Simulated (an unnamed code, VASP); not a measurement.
**ZrOF2: VASP beside the unnamed code**

INCAR

```
  PREC = Accurate
  ENCUT = 600
  EDIFF = 1E-6
  ISMEAR = 0
  SIGMA = 0.1
  LREAL = F
  LASPH = T
  NELM = 80
  ALGO = Normal
  ISIF = 3
  LWAVE = F
  LCHARG = F
  GGA = PE
  IBRION = 2
  NSW = 90
  EDIFFG = -0.04
```

The input KPOINTS:

```
Automatic mesh
0
Gamma
  6 6 4
```

POSCAR

```
ZrOF2
1.0
    3.0454084400      0.0000000000      0.0000000000
    0.0000000000      3.0454084400      0.0000000000
    0.0000000000      0.0000000000      4.2893733000
Zr O F
1 1 2
Direct
    0.5000000000      0.5000000000      0.5000000000
    0.0000000000      0.0000000000      0.0000000000
    0.5000000000      0.0000000000      0.7382648000
    0.0000000000      0.5000000000      0.2617352000
```

Input for the unnamed code:

```yaml
crystal:
  lattice:
    - [3.04540844, 0.0, 0.0]
    - [0.0, 3.04540844, 0.0]
    - [0.0, 0.0, 4.2893733]
  atoms:
    - { symbol: Zr, position: [0.5, 0.5, 0.5] }
    - { symbol: O, position: [0.0, 0.0, 0.0] }
    - { symbol: F, position: [0.5, 0.0, 0.7382648] }
    - { symbol: F, position: [0.0, 0.5, 0.2617352] }
basis:
  ecutwfc: 420
kpoints:
  mp_grid: { grid: [6, 6, 4] }
hamiltonian:
  xc: pbe
scf:
  occupations: { method: gaussian, width: 0.1 }
  lower_state_search: "off"
output:
  forces: true
  stress: true
  eigenvalues: true
relax:
  adjacent_minimum: "off"
  f_tol: 0.04
  max_steps: 70
  cell: { stress_tol: 0.4 }
```

Change from the starting cell: species swapped into the AlGaN2 type (P-4m2, No. 115).

Alike in both runs: task relaxation of cell and atoms; functional PBE; k mesh 6 × 6 × 4; occupations gaussian, width 0.1 eV; no spin polarisation.

|  | VASP | unnamed code |
| --- | --- | --- |
| version | VASP 6.6.1 | unnamed code |
| potentials or method | VASP PAW PBE potentials, release 64 (Zr_sv, O, F), cutoff 600 eV | scalar-relativistic, plane waves, PAW |
| valence electrons in the cell | 32 | 32 |

|  | VASP | unnamed code | unnamed code less VASP |
| --- | --- | --- | --- |
| gap on the k mesh at the Fermi level, each at its own relaxed structure (eV) | none | none | - |
| relaxed volume (Å³/atom) | 14.46 | 15.10 | +0.643 |
| relaxed cell length with the largest relative difference (Å) | 3.917 | 3.986 | +0.0689 |

A gap of «none» marks a metal or a gap that the smearing closes.

The k mesh is coarse, so the values compare programs but aren't converged. Noted on VASP's run: the volume moved by over 15 %.

Wall times: PBE cell relaxation in the unnamed code, 25 s on one thread of AMD EPYC 9R45 (Zen 5). Each time covers all that its run computed. The hosts were shared, so the times are rough. The unnamed code was a development build.
